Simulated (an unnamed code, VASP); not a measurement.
Two plane-wave programs on Ru

```
Ru
1.0
     2.70580    0.01353    0.01353
    -1.34118    2.33653    0.00495
     0.02141    0.02141    4.28190
Ru
2
Direct
  0.33333 0.66667 0.25000
  0.66667 0.33333 0.75000
```

Change from the starting cell: equal xy, yz and zx shear strains of +1 %, PAW files.

Alike in both runs: task electric field gradients; functional PBE; k mesh 14 × 14 × 8; occupations fermi-dirac, width 0.03 eV; no spin polarisation.

```csv
,VASP,unnamed code
version,VASP 6.6.1,unnamed code
potentials or method,"VASP PAW PBE potentials, release 64 (Ru_pv)","PAW with the unnamed code's default frozen-core files, scalar-relativistic"
plane-wave cutoff (eV),520,420
valence electrons in the cell,28,32
```

VASP gave:

```
pressure (GPa)                                                : 4.6
traceless stress, the component that is largest in VASP (GPa) : -1.98
rms of the force components (eV/Å)                            : 0.024
size of Vzz on the site where it differs most (V/Å²)          : 13.5
```

Q: Which values does the unnamed code return?

A: Pressure (GPa): 4.7; traceless stress, the component that is largest in VASP (GPa): -1.98; rms of the force components (eV/Å): 0.024; size of Vzz on the site where it differs most (V/Å²): 9.8.

Atom by atom the forces differ by 0.000 eV/Å (rms over components). VASP's potentials hold 28 valence electrons a cell and the unnamed code's 32, so a difference there can come from the potentials and not from the codes.

How long it took:

- unnamed code: 14 s of wall time on 1 thread of an Intel Xeon Platinum 8488C (Sapphire Rapids), started by `dft run input.yaml --threads 1 --pin off --max-ram 3072MiB --backend cpu --events-out ev --progress --plain --runs-dir out`.

Each run was timed once on a shared host, so it is rough. A run may also have computed things that aren't shown. The unnamed code was a development build.
